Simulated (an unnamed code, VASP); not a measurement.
AlGa36H9C3N36 in VASP and in the unnamed code

```
CELL_PARAMETERS angstrom
9.56700 0.00000 0.00000
0.00000 10.37000 0.00000
0.00000 0.00000 21.94410
ATOMIC_POSITIONS crystal
Ga 0.16667 0.00000 0.11393
Ga 0.00000 0.25000 0.15588
Ga 0.00034 0.00569 0.24149
Ga 0.16635 0.25770 0.28091
Ga 0.16613 0.00267 0.36865
Ga 0.00098 0.27104 0.39738
Ga 0.16667 0.50000 0.11393
Ga 0.00000 0.75000 0.15588
Ga 0.99991 0.50709 0.24143
Ga 0.16911 0.75565 0.28280
Ga 0.16630 0.50711 0.37056
Ga 0.00107 0.76895 0.39609
Ga 0.50000 0.00000 0.11393
Ga 0.33333 0.25000 0.15588
Ga 0.33341 0.00674 0.24078
Ga 0.50016 0.25785 0.28113
Ga 0.50169 0.00222 0.36850
Ga 0.33262 0.27261 0.39566
Ga 0.50000 0.50000 0.11393
Ga 0.33333 0.75000 0.15588
Ga 0.33335 0.50657 0.24140
Ga 0.49718 0.75538 0.28323
Ga 0.50016 0.50686 0.37109
Ga 0.33236 0.75395 0.41596
Ga 0.83333 0.00000 0.11393
Ga 0.66667 0.25000 0.15588
Ga 0.66657 0.00561 0.24153
Ga 0.83348 0.25696 0.28127
Ga 0.83395 0.00381 0.37083
Ga 0.66641 0.27090 0.39709
Ga 0.83333 0.50000 0.11393
Ga 0.66667 0.75000 0.15588
Ga 0.66663 0.50701 0.24153
Ga 0.83322 0.75652 0.28095
Ga 0.83341 0.50359 0.37104
Ga 0.66554 0.76921 0.39635
N 0.16667 0.18850 0.11393
N 0.00000 0.43850 0.15588
N 0.00001 0.19284 0.24259
N 0.16651 0.44498 0.28196
N 0.16682 0.19081 0.36788
N 0.00068 0.44537 0.40825
N 0.16667 0.68850 0.11393
N 0.00000 0.93850 0.15588
N 0.00092 0.69410 0.24279
N 0.16833 0.94411 0.28210
N 0.16984 0.69485 0.36837
N 0.00117 0.94358 0.40736
N 0.50000 0.18850 0.11393
N 0.33333 0.43850 0.15588
N 0.33349 0.19365 0.24264
N 0.50005 0.44509 0.28224
N 0.49948 0.19056 0.36882
N 0.33297 0.44571 0.40752
N 0.50000 0.68850 0.11393
N 0.33333 0.93850 0.15588
N 0.33339 0.69319 0.24220
N 0.49851 0.94391 0.28212
N 0.49612 0.69470 0.36945
N 0.33408 0.94702 0.41104
N 0.83333 0.18850 0.11393
N 0.66667 0.43850 0.15588
N 0.66651 0.19285 0.24282
N 0.83334 0.44442 0.28201
N 0.83375 0.19174 0.36885
N 0.66625 0.44502 0.40827
N 0.83333 0.68850 0.11393
N 0.66667 0.93850 0.15588
N 0.66528 0.69408 0.24300
N 0.83353 0.94438 0.28205
N 0.83311 0.69114 0.36829
N 0.66667 0.94401 0.40719
Al 0.33529 0.99143 0.49321
C 0.17301 0.08761 0.52431
C 0.31733 0.70975 0.50428
C 0.50477 0.98448 0.54290
H 0.18871 0.19236 0.51808
H 0.07577 0.05969 0.50112
H 0.15975 0.07335 0.57365
H 0.27415 0.61184 0.50711
H 0.41868 0.71031 0.52762
H 0.24502 0.77292 0.52995
H 0.48363 0.93618 0.58660
H 0.53812 0.08345 0.55418
H 0.59302 0.93712 0.52026
```

Alike in both runs: task single point; functional PBE; dispersion D3(BJ); k mesh 1 × 1 × 1; occupations gaussian, width 0.03 eV; no spin polarisation.

```csv
,VASP,unnamed code
version,VASP 6.6.1,unnamed code
potentials or method,"VASP PAW PBE potentials, release 64 (Ga_d, N, Al, C, H)","scalar-relativistic, plane waves, PAW"
plane-wave cutoff (eV),520,420
valence electrons in the cell,672,672
```

|  | VASP | unnamed code | unnamed code less VASP |
| --- | --- | --- | --- |
| gap on the k mesh at the Fermi level (eV) | 0.72 | 0.73 | +0.011 |
| rms of the force components (eV/Å) | 0.477 | 0.478 | +0.0010 |

The unnamed code's warnings: vacuum density over bound.

The k mesh is coarse, so the values compare programs but aren't converged.

Cost of the runs:

|  | VASP | unnamed code |
| --- | --- | --- |
| wall time | not given | 21 s |
| run on | 4 cores (one MPI rank each) | 8 threads |
| processor | AMD EPYC 7571 | Intel Xeon Platinum 8259CL (Skylake/Cascade Lake) |
| launch command | `mpirun -np 4 vasp_gam > vasp.out` | `dft run input.yaml --threads 8 --pin off --max-ram 15360MiB --backend cpu --events-out ev --progress --plain --runs-dir out` |

Each time is that of a single run on a host shared with other jobs, which can slow it. A run may also have computed things that aren't shown. The unnamed code was a development build.
